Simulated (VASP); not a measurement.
# YSi11O23 (a cell with a defect): single point with PBE

The system is YSi11O23 (a cell with a defect).

```
Si O Y
1.0
    -2.51041    4.34816    5.50927
     5.02082    0.00000    5.50927
     5.02082    8.69631    0.00000
Si O Y
11 23 1
Direct
  0.39668 0.89938 0.05319
  0.91969 0.42854 0.26603
  0.98895 0.99279 0.26916
  0.50378 0.49114 0.00084
  0.07964 0.56206 0.45178
  0.58797 0.06147 0.20618
  0.40138 0.97439 0.54233
  0.90480 0.42986 0.77674
  0.00560 0.00547 0.76643
  0.11523 0.56733 0.92829
  0.59854 0.06718 0.72763
  0.07671 0.47751 0.32244
  0.55264 0.94152 0.11187
  0.03205 0.80265 0.40259
  0.56044 0.29117 0.12038
  0.17592 0.00201 0.12580
  0.70328 0.53773 0.33506
  0.28336 0.47582 0.49313
  0.81097 0.97514 0.21912
  0.41862 0.66727 0.08196
  0.93922 0.18998 0.32199
  0.43203 0.04330 0.36581
  0.97462 0.49201 0.08672
  0.07756 0.49271 0.80560
  0.54382 0.07489 0.58165
  0.07873 0.80595 0.88368
  0.17173 0.06275 0.61725
  0.69472 0.53593 0.86726
  0.34521 0.47254 0.92902
  0.82620 0.96756 0.72563
  0.45650 0.74397 0.60722
  0.92453 0.19224 0.83815
  0.43872 0.99339 0.87491
  0.90306 0.49850 0.60339
  0.52309 0.48697 0.54423
```

```json
{
  "Program": "VASP 6.6.1",
  "Task": "single point",
  "Functional": "PBE",
  "Potentials or basis": "VASP PAW PBE potentials, release 64 (Si, O, Y_sv)",
  "Cutoff": "520 eV",
  "k mesh": "1 × 1 × 1, shifted",
  "Occupations": "fermi-dirac, width 0.01 eV",
  "Spin": "collinear spin",
  "Fixed moment": "1 μB",
  "Dipole correction": "no",
  "Further INCAR settings": "LREAL = Auto; ALGO = Normal; EDIFF = 1e-06; NBANDS = 124"
}
```

| Item | Value |
| --- | --- |
| Pressure | 1.8 GPa |
| Largest force | 0.095 eV/Å |
| Net moment | 1.00 μB per cell |
| Site moments | Si +0.00, -0.00, +0.01, +0.18 (each value once); O +0.00, -0.00, +0.06, +0.07, +0.01, +0.05 (each value once); Y +0.12 μB |
| Valence electrons inside the program's atomic spheres | Si 1.63, 1.64, 1.62, 1.61 (each value once); O 5.22, 5.24, 5.23, 5.26, 5.25, 5.15, 5.17, 5.19, 5.21, 5.16 (each value once); Y 9.99 |

Forces in eV/Å, atoms in the order of the input:
```
Si  -0.002 -0.025  0.000
Si  -0.069 -0.011  0.010
Si   0.002 -0.006 -0.002
Si  -0.002  0.020  0.006
Si   0.024 -0.013 -0.010
Si  -0.016 -0.012  0.003
Si   0.046 -0.047  0.069
Si   0.015  0.005  0.005
Si   0.001  0.005 -0.021
Si  -0.018 -0.013  0.004
Si   0.027 -0.036  0.037
O    0.001 -0.006 -0.002
O    0.016  0.010  0.005
O   -0.017  0.000 -0.017
O   -0.002 -0.003 -0.015
O    0.012  0.014 -0.014
O    0.072 -0.009 -0.025
O   -0.015  0.053  0.023
O    0.014  0.012  0.010
O   -0.004 -0.010  0.001
O    0.003 -0.015  0.016
O   -0.010  0.012  0.000
O    0.006  0.023 -0.005
O    0.004 -0.005 -0.002
O   -0.004 -0.033 -0.019
O   -0.006 -0.004 -0.006
O   -0.013  0.010  0.011
O    0.000  0.000 -0.010
O    0.003  0.007  0.006
O   -0.007  0.021  0.016
O   -0.060  0.028 -0.053
O    0.002 -0.003  0.006
O    0.002  0.032 -0.014
O   -0.016 -0.021  0.010
Y    0.008  0.021 -0.022
```

Stress tensor (GPa, compression positive):
```
 2.45 -1.38 -0.88
-1.38  1.38 -0.29
-0.88 -0.29  1.45
```

It took 5.6 min on 1 thread of Intel(R) Xeon(R) Platinum 8259CL CPU @ 2.50GHz (Skylake/Cascade Lake), on a shared host, peak memory 0.77 GiB.

Caveat: the k points lie up to 0.92 Å⁻¹ apart, too coarse for converged energies, forces and pressures; the total moment is fixed, so each spin has its own Fermi level and the state may be an excited one.
